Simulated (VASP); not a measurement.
Crystal: Tb4WO.

```
Tb W O
1.0
     5.36547    0.00000    0.00000
     0.00000    5.36547    0.00000
     0.00000    0.00000    4.84701
Tb W O
4 1 1
Direct
  0.30178 0.00000 0.50000
  0.69822 0.00000 0.50000
  0.00000 0.30178 0.50000
  0.00000 0.69822 0.50000
  0.50000 0.50000 0.50000
  0.50000 0.50000 0.00000
```

The cell was generated, and may not be a known phase.

```yaml
Program: VASP 6.6.1
Task: relaxation of cell and atoms
Functional: PBE
Potentials_or_basis: VASP PAW PBE potentials, release 64 (Tb_3, W_sv, O), 4f in core
Cutoff: 600 eV
k_mesh: 3 × 3 × 4
Occupations: gaussian, width 0.2 eV
Spin: no spin polarisation
```

At the start: pressure 44.5 GPa; volume 23.26 Å³/atom.

Problem. How do energy, volume and symmetry change on relaxing?

Solution. Over 12 steps the energy falls by 2647.5 meV/atom and the volume is 29.54 Å³/atom (+27.0 %); space group P4/mmm (No. 123, to 0.1 Å) before and after.

Step by step:
```
step  energy change (eV)  largest force (eV/Å)  pressure (GPa)  volume (Å³)
   1              0.0000                4.3532           44.53       139.54
   2            -10.8729                1.0275           -9.26       283.69
   3            -11.7408                2.3330           -5.89       207.65
   4            -11.8170                2.1253           -7.49       220.94
   5            -11.8369                2.2093           -6.97       215.96
   6            -15.6184                0.8548            0.55       183.91
   7            -15.6493                0.9302           -0.68       185.81
   8            -15.8091                0.5739           -0.76       182.57
   9            -15.8728                0.0444           -0.56       178.41
  10            -15.8744                0.1286           -0.61       179.02
  11            -15.8682                0.0728            1.30       175.13
  12            -15.8852                0.0397            0.22       177.27
```

Final structure:
```yaml
crystal:
  lattice:
    - [6.92169, 0.00000, 0.00000]
    - [0.00000, 6.92169, 0.00000]
    - [0.00000, 0.00000, 3.70003]
  atoms:
    - { symbol: Tb, position: [0.29788, 0.00000, 0.50000] }
    - { symbol: Tb, position: [0.70212, 0.00000, 0.50000] }
    - { symbol: Tb, position: [0.00000, 0.29788, 0.50000] }
    - { symbol: Tb, position: [0.00000, 0.70212, 0.50000] }
    - { symbol: W, position: [0.50000, 0.50000, 0.50000] }
    - { symbol: O, position: [0.50000, 0.50000, 0.00000] }
```

Caveat: the k points lie up to 0.42 Å⁻¹ apart in the final cell; the volume moved by over 15 % at a fixed basis, so the end points are rough; the run has no spin polarisation; the relaxation stopped at a loose force limit of 0.08 eV/Å, so its end isn't a converged minimum.

Cost: the PBE cell relaxation behind this (6 atoms in its input) took 9.1 min on one MPI rank of Intel Xeon 6975P-C (Granite Rapids). Launch command: `mpirun -np 1 vasp_std > vasp.out`. The host was shared, so the time is rough.
